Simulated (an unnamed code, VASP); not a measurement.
## Hf2Si in VASP and in the unnamed code

```
Hf Si
1.0
    -3.27535    3.27535    2.58282
     3.27535   -3.27535    2.58282
     3.27535    3.27535   -2.58282
Hf Si
4 2
Cartesian
  1.0251 2.2503 2.5828
  2.2503 -1.0251 2.5828
  2.2503 1.0251 0.0000
  1.0251 4.3004 0.0000
  0.0000 0.0000 3.8742
  0.0000 0.0000 1.2914
```

Alike in both runs: task single point; functional r2SCAN; k mesh 10 × 10 × 10; occupations gaussian, width 0.1 eV; no spin polarisation.

```csv
,VASP,unnamed code
version,VASP 6.6.1,unnamed code
potentials or method,"VASP PAW PBE potentials, release 64 (Hf_pv, Si)","scalar-relativistic, plane waves, PAW"
plane-wave cutoff (eV),520,500
valence electrons in the cell,48,112
```

|  | VASP | unnamed code | unnamed code less VASP |
| --- | --- | --- | --- |
| gap on the k mesh at the Fermi level (eV) | none | none | - |
| pressure (GPa) | -0.1 | 0.5 | +0.52 |
| traceless stress, the component that is largest in VASP (GPa) | -0.17 | -0.13 | +0.042 |
| rms of the force components (eV/Å) | 0.000 | 0.006 | +0.0056 |

VASP's potentials were made for PBE, not for r2SCAN. Atom by atom the forces differ by 0.006 eV/Å (rms over components). A gap of «none» marks a metal or a gap that the smearing closes. VASP's potentials hold 48 valence electrons a cell and the unnamed code's 112, so a difference there can come from the potentials and not from the codes.

Neither program's run includes spin-orbit coupling.

How long it took:

|  | VASP | unnamed code |
| --- | --- | --- |
| wall time | not given | 30 s |
| run on | 1 MPI rank | 1 thread |
| processor | AMD EPYC 7R13 (Zen 3) | AMD EPYC 9R45 (Zen 5) |
| GPUs | 1 NVIDIA H100 GPU | none |
| launch command | `mpirun -np 1 vasp_std > vasp.out` | `dft run input.yaml --threads 1 --pin off --max-ram 2560MiB --backend cpu --events-out ev --progress --plain --runs-dir out` |

Each run was timed once on a host shared with other jobs, which can slow it. A time includes anything else that the run computed. The unnamed code was a development build. These times show the scale of the cost.
